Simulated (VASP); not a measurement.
# MgS (P1) in VASP: relaxation of cell and atoms with PBE

Aim: the relaxation of cell and atoms of MgS with PBE.

Everything below comes from runs of VASP 6.6.1. Logs are shortened: lines on timing, memory, paths and dates and some standing lists are left out, and cuts for length are marked.

## (1) The cell of the first run

The typed cell holds 8 atoms: a = 4.053 Å, b = 6.930 Å, c = 6.846 Å, α = 91.30°, β = 92.09°, γ = 90.08°.

## (2) Relaxation of cell and atoms, PBE

The input, INCAR:

```
SYSTEM = MgS
PREC = Accurate
ENCUT = 600
EDIFF = 1E-6
ISMEAR = 0
SIGMA = 0.1
LREAL = .False.
LASPH = .True.
NELM = 80
ALGO = Normal
ISIF = 3
LWAVE = .False.
LCHARG = .False.
GGA = PE
IBRION = 2
NSW = 80
EDIFFG = -0.025
```

The input, KPOINTS:

```
Automatic mesh
0
Gamma
  4 2 2
  0 0 0
```

The input, POSCAR:

```
MgS
1.0
   -0.0032495617     -0.0740587919      4.0527967447
    6.9291369947     -0.0779475815     -0.0054777596
   -0.0779475815      6.8445954028     -0.1248402979
Mg S
4 4
Direct
    0.9908173020      0.6750414954      0.6715022874
    0.5144108189      0.8320226999      0.1737876950
    0.0151432242      0.3335178205      0.3306022568
    0.4910347560      0.1640751508      0.8268537948
    0.5069482042      0.8240110638      0.8187654561
   -0.0004357541      0.6831889885      0.3085681078
    0.4778911773      0.1844129142      0.1784559363
    0.0041902715      0.3037298669      0.6914644659
```

Potentials or basis: VASP PAW PBE potentials, release 64 (Mg, S).

Command:

```sh
$ cat potpaw_PBE.64/Mg/POTCAR potpaw_PBE.64/S/POTCAR > POTCAR
$ mpirun -np 1 vasp_std > vasp.out
```

OUTCAR:

```text
SYSTEM = MgS
   PREC = Accurate
   ENCUT = 600
   EDIFF = 1E-6
   ISMEAR = 0
   LREAL = .False.
   LASPH = .True.
   NELM = 80
   ISIF = 3
   GGA = PE
   IBRION = 2
   NSW = 80
   EDIFFG = -0.025

 ion  position               nearest neighbor table
   1  0.991  0.675  0.672-   5 2.46   6 2.49   5 2.50   8 2.58   3 3.29
   2  0.514  0.832  0.174-   6 2.39   5 2.43   7 2.45   6 2.54   4 3.34
   3  0.015  0.334  0.331-   7 2.40   6 2.43   8 2.49   7 2.58   1 3.29
   4  0.491  0.164  0.827-   5 2.36   8 2.37   7 2.41   8 2.51   2 3.34
   5  0.507  0.824  0.819-   4 2.36   2 2.43   1 2.46   1 2.50
   6  1.000  0.683  0.309-   2 2.39   3 2.43   1 2.49   2 2.54
   7  0.478  0.184  0.178-   3 2.40   4 2.41   2 2.45   3 2.58
   8  0.004  0.304  0.691-   4 2.37   3 2.49   4 2.51   1 2.58

  LATTYP: Found a triclinic cell.
 ALAT       =     7.8278733270
 B/A-ratio  =     0.5178257846
 C/A-ratio  =     0.8852439586
 COS(alpha) =     0.0013864639
 COS(beta)  =     0.0204979804
 COS(gamma) =     0.4859128071

  Lattice vectors:

 A1 = (   0.0811971432,  -6.7705366109,  -3.9279564468)
 A2 = (   0.0032495617,   0.0740587919,  -4.0527967447)
 A3 = (   6.9291369947,  -0.0779475815,  -0.0054777596)

Analysis of symmetry for initial positions (statically):
=====================================================================
 Subroutine PRICEL returns:
 Original cell was already a primitive cell.

 Routine SETGRP: Setting up the symmetry group for a
 triclinic supercell.

 Subroutine GETGRP returns: Found  1 space group operations
 (whereof  1 operations were pure point group operations)
 out of a pool of  2 trial point group operations.

The static configuration has the point symmetry C_1 .

Analysis of symmetry for dynamics (positions and initial velocities):
=====================================================================
 Subroutine PRICEL returns:
 Original cell was already a primitive cell.

 Routine SETGRP: Setting up the symmetry group for a
 triclinic supercell.

 Subroutine GETGRP returns: Found  1 space group operations
 (whereof  1 operations were pure point group operations)
 out of a pool of  2 trial point group operations.

The dynamic configuration has the point symmetry C_1 .

 Subroutine INISYM returns: Found  1 space group operations
 (whereof  1 operations are pure point group operations),
 and found     1 'primitive' translations

----------------------------------------------------------------------------------------

                                     Primitive cell

  volume of cell :     192.1237

  direct lattice vectors                    reciprocal lattice vectors
    -0.003249562 -0.074058792  4.052796745     0.000245800  0.004504715  0.246825705
     6.929136995 -0.077947582 -0.005477760     0.144336752  0.001646395  0.000145816
    -0.077947582  6.844595403 -0.124840298     0.001646395  0.146168164  0.002672324

  length of vectors
     4.053474648  6.929577572  6.846177558     0.246866931  0.144346216  0.146201861

  position of ions in fractional coordinates (direct lattice)
     0.990817302  0.675041495  0.671502287
     0.514410819  0.832022700  0.173787695
     0.015143224  0.333517820  0.330602257
     0.491034756  0.164075151  0.826853795
     0.506948204  0.824011064  0.818765456
     0.999564246  0.683188988  0.308568108
     0.477891177  0.184412914  0.178455936
     0.004190272  0.303729867  0.691464466

  ion indices of the primitive-cell ions
   primitive index   ion index
                 1           1
                 2           2
                 3           3
                 4           4
                 5           5
                 6           6
                 7           7
                 8           8

----------------------------------------------------------------------------------------

 KPOINTS: Automatic mesh

Automatic generation of k-mesh.
 Grid dimensions read from file:
 generate k-points for:    4    2    2

 Generating k-lattice:

  Cartesian coordinates                     Fractional coordinates (reciprocal lattice)
     0.000061450  0.001126179  0.061706426     0.250000000 -0.000000000 -0.000000000
     0.072168376  0.000823197  0.000072908    -0.000000000  0.500000000  0.000000000
     0.000823197  0.073084082  0.001336162     0.000000000  0.000000000  0.500000000

  Length of vectors
     0.061716733  0.072173108  0.073100931

  Shift w.r.t. Gamma in fractional coordinates (k-lattice)
     0.000000000  0.000000000  0.000000000

 Subroutine IBZKPT returns following result:
 ===========================================

 Found     12 irreducible k-points:

 Following reciprocal coordinates:
            Coordinates               Weight
  0.000000  0.000000  0.000000      1.000000
  0.250000  0.000000  0.000000      2.000000
  0.500000  0.000000  0.000000      1.000000
  0.000000  0.500000  0.000000      1.000000
  0.250000  0.500000  0.000000      2.000000
  0.500000  0.500000  0.000000      1.000000
  0.000000  0.000000  0.500000      1.000000
  0.250000  0.000000  0.500000      2.000000
  0.500000  0.000000  0.500000      1.000000
  0.000000  0.500000  0.500000      1.000000
  0.250000  0.500000  0.500000      2.000000
  0.500000  0.500000  0.500000      1.000000
   k-points           NKPTS =     12   k-points in BZ     NKDIM =     12   number of bands    NBANDS=     21
   number of dos      NEDOS =    301   number of ions     NIONS =      8
   total plane-waves  NPLWV = 100352
   dimension x,y,z NGX =    32 NGY =   56 NGZ =   56
   dimension x,y,z NGXF=    64 NGYF=  112 NGZF=  112
   ions per type =               4   4
   NGX,Y,Z   is equivalent  to a cutoff of  13.12, 13.43, 13.60 a.u.
   NGXF,Y,Z  is equivalent  to a cutoff of  26.25, 26.87, 27.20 a.u.
 SYSTEM =  MgS
   PREC   = accura    normal or accurate (medium, high low for compatibility)
   ISTART =      0    job   : 0-new  1-cont  2-samecut
   ICHARG =      2    charge: 1-file 2-atom 10-const
   ISPIN  =      1    spin polarized calculation?
   LNONCOLLINEAR =      F non collinear calculations
   LSORBIT =      F    spin-orbit coupling
   LASPH  =      T    aspherical Exc in radial PAW
   ENCUT  =  600.0 eV  44.10 Ry    6.64 a.u.   8.10 13.84 13.67*2*pi/ulx,y,z
   NELM   =     80;   NELMIN=  2; NELMDL= -5     # of ELM steps
   EDIFF  = 0.1E-05   stopping-criterion for ELM
   LREAL  =      F    real-space projection
   EDIFFG = -.3E-01   stopping-criterion for IOM
   NSW    =     80    number of steps for IOM
   IBRION =      2    ionic relax: 0-MD 1-quasi-New 2-CG
   NFREE  =      1    steps in history (QN), initial steepest desc. (CG)
   ISIF   =      3    stress and relaxation
   ISYM   =      2    0-nonsym 1-usesym 2-fastsym
   POTIM  = 0.5000    time-step for ionic-motion
   TEBEG  =    0.0;   TEEND  =   0.0 temperature during run
   PSTRESS=    0.0 pullay stress
   NELECT =      32.0000    total number of electrons
   NUPDOWN=      -1.0000    fix difference up-down
   EMIN   =  10.00;   EMAX   =-10.00  energy-range for DOS
   EFERMI =   0.00;   METHOD = LEGACY
   ISMEAR =     0;   SIGMA  =   0.10  broadening in eV -4-tet -1-fermi 0-gaus
   EFERMI_NEDOS =   21; number of points for ismear=-14 and -15
   IALGO  =     38    algorithm
   IMIX   =      4    mixing-type and parameters
     AMIX     =   0.40;   BMIX     =  1.00
     AMIX_MAG =   1.60;   BMIX_MAG =  1.00
  volume/ion in A,a.u.               =      24.02       162.06
  Fermi-wavevector in a.u.,A,eV,Ry     =   0.900737  1.702146 11.038768  0.811327
  Thomas-Fermi vector in A             =   2.023731
   LORBIT       =      0    0 simple, 1 ext, 2 COOP (PROOUT), +10 PAW based schemes
   GGA     = PE    functional components
   LHFCALC =     F    Hartree Fock is set to
   AEXX    =    0.0000 exact exchange contribution
   IVDW    =     0    specifies the selected vdW correction
   LEPSILON=     F    determine dielectric tensor
   LRPA    =     F    only Hartree local field effects (RPA)
 conjugate gradient relaxation of ions
 non-spin polarized calculation
 Gauss-broadening in eV      SIGMA  =   0.10
  energy-cutoff  :      600.00
  volume of cell :      192.12
 maximum number of plane-waves:      6454
   NGX = 17   NGY = 27   NGZ = 27

--------------------------------------- Ionic step        1  -------------------------------------------

 number of electron      31.9999999 magnetization

 Free energy of the ion-electron system (eV)
  ---------------------------------------------------
  ext. energy  EPLUGINS =         0.00000000
  ---------------------------------------------------
  free energy    TOTEN  =       -33.53416119 eV

  energy without entropy =      -33.53416119  energy(sigma->0) =      -33.53416119

------------------------ aborting loop because EDIFF is reached ----------------------------------------

  FORCE on cell =-STRESS in cart. coord.  units (eV):
  Direction    XX          YY          ZZ          XY          YZ          ZX
  --------------------------------------------------------------------------------------
  -------------------------------------------------------------------------------------
  Total        1.2843273      1.2669515     -0.2127521      0.5215245      0.8204525     -1.4881973
  in kB       10.7103927     10.5654908     -1.7742039      4.3491503      6.8420005    -12.4105257
  external PRESSURE =       6.5005599 kB  Pullay stress =       0.0000000 kB
[... 107 lines left out ...]
  FREE ENERGIE OF THE ION-ELECTRON SYSTEM (eV)
  ---------------------------------------------------
  free  energy   TOTEN  =       -33.7161854911 eV

  energy  without entropy=      -33.7161854911  energy(sigma->0) =      -33.71618549

[... ionic steps 4 to 9 ...]

--------------------------------------- Ionic step       10  -------------------------------------------

 number of electron      32.0000003 magnetization

------------------------ aborting loop because EDIFF is reached ----------------------------------------

  FORCE on cell =-STRESS in cart. coord.  units (eV):
  Direction    XX          YY          ZZ          XY          YZ          ZX
  --------------------------------------------------------------------------------------
  -------------------------------------------------------------------------------------
  Total        0.0325195      0.1022864      0.0177416     -0.0475441     -0.0249514      0.0339085
  in kB        0.2708374      0.8518875      0.1477603     -0.3959686     -0.2078065      0.2824052
  external PRESSURE =       0.4234951 kB  Pullay stress =       0.0000000 kB
[... 69 lines left out ...]
  energy  without entropy=      -33.7622088542  energy(sigma->0) =      -33.76220885

--------------------------------------- Ionic step       12  -------------------------------------------

 number of electron      32.0000002 magnetization

 Free energy of the ion-electron system (eV)
  ---------------------------------------------------
  ext. energy  EPLUGINS =         0.00000000
  ---------------------------------------------------
  free energy    TOTEN  =       -33.76245331 eV

  energy without entropy =      -33.76245331  energy(sigma->0) =      -33.76245331

 E-fermi :   1.2188     XC(G=0):  -8.0890

 val. band max:        0.7680849080   @ k =   0.0000   0.0000   0.0000
 cond. band min:       4.1238694630   @ k =   0.0000   0.0000   0.0000
 fundamental gap:      3.3557845549
 Fermi energy:         1.2188335822

 k-point     1 :       0.0000    0.0000    0.0000
  band No.  band energies     occupation
      1     -10.5243      2.00000
      2      -9.8611      2.00000
      3      -9.8554      2.00000
      4      -9.7540      2.00000
      5      -2.6610      2.00000
      6      -1.5380      2.00000
[... 312 lines left out ...]
  FREE ENERGIE OF THE ION-ELECTRON SYSTEM (eV)
  ---------------------------------------------------
  free  energy   TOTEN  =       -33.7624533067 eV

  energy  without entropy=      -33.7624533067  energy(sigma->0) =      -33.76245331

 reached required accuracy - stopping structural energy minimisation
```

It took 6.2 min on 1 thread of Intel Xeon Platinum 8259CL at 2.50GHz (Skylake/Cascade Lake), shared host; peak memory 0.33 GiB.

Results:

- Free energy: -33.7625 eV
- Relaxed volume: 24.07 Å³/atom
- Relaxed cell: a = 4.080 Å, b = 6.879 Å, c = 6.860 Å, α = 89.95°, β = 90.06°, γ = 89.97°
- Space group after relaxing (to 0.1 Å): P4_2/mnm (No. 136)
- Energy gained by relaxing: 28.5 meV/atom
- Ionic steps: 12
- Pressure after relaxing: 0.0 GPa
- Largest force after relaxing: 0.016 eV/Å
- Band gap on the k mesh: 3.36 eV

Forces on the atoms (eV/Å):
```
Mg  -0.004 -0.007 -0.007
Mg  -0.007 -0.004 -0.013
Mg  -0.006  0.011  0.011
Mg   0.013  0.006  0.004
S   -0.004 -0.005  0.005
S    0.007 -0.002 -0.012
S    0.008  0.005  0.006
S   -0.008 -0.004  0.006
```

Step by step:
```csv
step,energy change (eV),largest force (eV/Å),pressure (GPa),volume (Å³)
1,0.0000,1.1740,0.65,192.12
2,-0.1706,0.4028,-0.49,194.82
3,-0.1820,0.3305,-0.77,195.74
4,-0.2095,0.1251,0.04,192.62
5,-0.2112,0.1255,0.31,191.65
6,-0.2196,0.0970,0.09,192.40
7,-0.2220,0.1452,-0.10,193.04
8,-0.2261,0.0809,-0.06,192.85
9,-0.2270,0.0599,-0.04,192.71
10,-0.2280,0.0313,0.04,192.37
11,-0.2280,0.0292,0.03,192.40
12,-0.2283,0.0161,-0.02,192.56
```

Final structure:
```xyz
8
Lattice="0.0013 -0.0030 4.0800 6.8794 0.0023 0.0011 0.0031 6.8604 -0.0026" Properties=species:S:1:pos:R:3 pbc="T T T"
Mg    4.6310    4.6252    0.0046
Mg    5.6935    1.1943    2.0557
Mg    2.2544    2.2339    4.0696
Mg    1.1891    5.6650    2.0274
S     5.5895    5.5737    2.0438
S     4.7329    2.1438    0.0156
S     1.2932    1.2863    2.0303
S     2.1518    4.7167    4.0666
```

Levels at points of the mesh, in eV from the valence-band top:
```csv
k point,band 13,band 14,band 15,band 16,band 17,band 18,band 19,band 20
"(0.00, 0.00, 0.00)",-0.27,-0.07,-0.05,0.00,3.36,4.75,5.03,5.04
"(0.50, 0.00, 0.00)",-0.90,-0.90,-0.84,-0.83,5.15,5.16,6.60,6.62
"(0.00, 0.50, 0.00)",-0.39,-0.39,-0.34,-0.33,4.81,4.81,5.08,5.08
"(0.50, 0.50, 0.00)",-0.75,-0.74,-0.44,-0.43,5.06,5.07,5.47,5.48
"(0.00, 0.00, 0.50)",-0.40,-0.40,-0.35,-0.35,4.81,4.81,5.09,5.09
"(0.50, 0.00, 0.50)",-0.74,-0.73,-0.43,-0.42,5.07,5.09,5.47,5.50
"(0.00, 0.50, 0.50)",-0.59,-0.59,-0.56,-0.55,4.94,4.94,5.57,5.57
"(0.50, 0.50, 0.50)",-0.66,-0.66,-0.51,-0.51,4.52,4.52,4.88,4.88
```

Caveat: the k points lie up to 0.46 Å⁻¹ apart in the final cell.
